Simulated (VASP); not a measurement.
ZnS:

```
Zn S
1.0
     1.90307    1.09874    9.35195
    -1.90307    1.09874    9.35195
     0.00000   -2.19748    9.35195
Zn S
3 3
Direct
  0.99997 0.99997 0.99997
  0.22227 0.22227 0.22227
  0.44461 0.44461 0.44461
  0.08327 0.08327 0.08327
  0.52784 0.52784 0.52784
  0.30536 0.30536 0.30536
```

Base run:

| Property | Result |
| --- | --- |
| Program | VASP 6.6.1 |
| Functional | r2SCAN |
| Potentials or basis | VASP PAW PBE potentials, release 64 (Zn, S) |
| Cutoff | 520 eV |
| k mesh | 6 × 6 × 6 |
| Occupations | fermi-dirac, width 0.01 eV |
| Spin | no spin polarisation |
| Hubbard terms | Zn d U = 7.0 eV |

Its results: band gap on the k mesh 3.25 eV; pressure -2.8 GPa; largest force 0.025 eV/Å.

Problem. The run is repeated on the same cell with these changes: hubbard terms from Zn d U = 7.0 eV to Zn d U = 5.0 eV. What comes out?

Solution. Band gap on the k mesh 3.12 eV; pressure -1.7 GPa; largest force 0.021 eV/Å.

Caveats: the PAW data sets were made with another functional, which shifts forces and pressure a little.

A k mesh can miss the band edges.
